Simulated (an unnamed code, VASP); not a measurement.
One calculation of Hf3B, two programs

The input INCAR:

```
SYSTEM = Hf3B
ALGO = Fast ; EDIFF = 1E-6
EDIFFG = -0.01 ; ENCUT = 600
GGA = PE ; IBRION = 2
ISIF = 3 ; ISMEAR = 0
LASPH = .True. ; LCHARG = .False.
LREAL = .False. ; LWAVE = .False.
NELM = 100 ; NSW = 100
PREC = Accurate ; SIGMA = 0.1
```

Contents of KPOINTS:

```
k-points
0
Gamma
  10 10 12
  0 0 0
```

File POSCAR:

```
Hf3B
1.0
    4.6764129251      0.0000000000      0.0000000000
    0.0000000000      4.6764129251      0.0000000000
    0.0000000000      0.0000000000      3.8734945508
Hf B
3 1
Direct
    0.5000000000      0.0000000000      0.0000000000
    0.0000000000      0.5000000000      0.0000000000
    0.5000000000      0.5000000000      0.5000000000
    0.0000000000      0.0000000000      0.0000000000
```

Input for the unnamed code:

```yaml
crystal:
  lattice:
    - [4.6764129251, 0.0, 0.0]
    - [0.0, 4.6764129251, 0.0]
    - [0.0, 0.0, 3.8734945508]
  atoms:
    - { symbol: Hf, position: [0.5, 0.0, 0.0] }
    - { symbol: Hf, position: [0.0, 0.5, 0.0] }
    - { symbol: Hf, position: [0.5, 0.5, 0.5] }
    - { symbol: B, position: [0.0, 0.0, 0.0] }
basis:
  ecutwfc: 420
kpoints:
  mp_grid: { grid: [10, 10, 12] }
hamiltonian:
  xc: pbe
scf:
  occupations: { method: gaussian, width: 0.1 }
output:
  forces: true
  stress: true
  eigenvalues: true
relax:
  adjacent_minimum: "off"
  f_tol: 0.01
  max_steps: 80
  cell: { stress_tol: 0.05 }
```

Alike in both runs: task relaxation of cell and atoms; functional PBE; k mesh 10 × 10 × 12; occupations gaussian, width 0.1 eV; no spin polarisation.

```csv
,VASP,unnamed code
version,VASP 6.6.1,unnamed code
potentials or method,"VASP PAW PBE potentials, release 64 (Hf_pv, B)","scalar-relativistic, plane waves, PAW"
plane-wave cutoff (eV),600,420
valence electrons in the cell,33,81
```

|  | VASP | unnamed code | unnamed code less VASP |
| --- | --- | --- | --- |
| gap on the k mesh at the Fermi level, each at its own relaxed structure (eV) | none | none | - |
| relaxed volume (Å³/atom) | 21.17 | 21.22 | +0.049 |
| relaxed length of the cell vector where the two differ most in proportion (Å) | 3.894 | 3.905 | +0.0115 |

A gap of «none» marks a metal or a gap that the smearing closes. VASP's potentials hold 33 valence electrons a cell and the unnamed code's 81, so a difference there can come from the potentials and not from the codes.

Spin-orbit coupling is off throughout.

Cost of the runs:

|  | unnamed code | VASP |
| --- | --- | --- |
| wall time | 5.8 min | not given |
| run on | 1 thread | 1 core |
| processor | Intel Xeon at 2.5 GHz (Skylake/Cascade Lake) | virtual AMD Turin |
| launch command | `dft run input.yaml --threads 1 --pin off --max-ram 2560MiB --backend cpu --events-out ev --progress --plain --runs-dir out` | `mpirun -np 1 vasp_std > vasp.out` |

Each run was timed once on a shared host, so it is rough. The unnamed code's time covers its whole relaxation, of 5 steps. The unnamed code was a development build. These times show the scale of the cost.
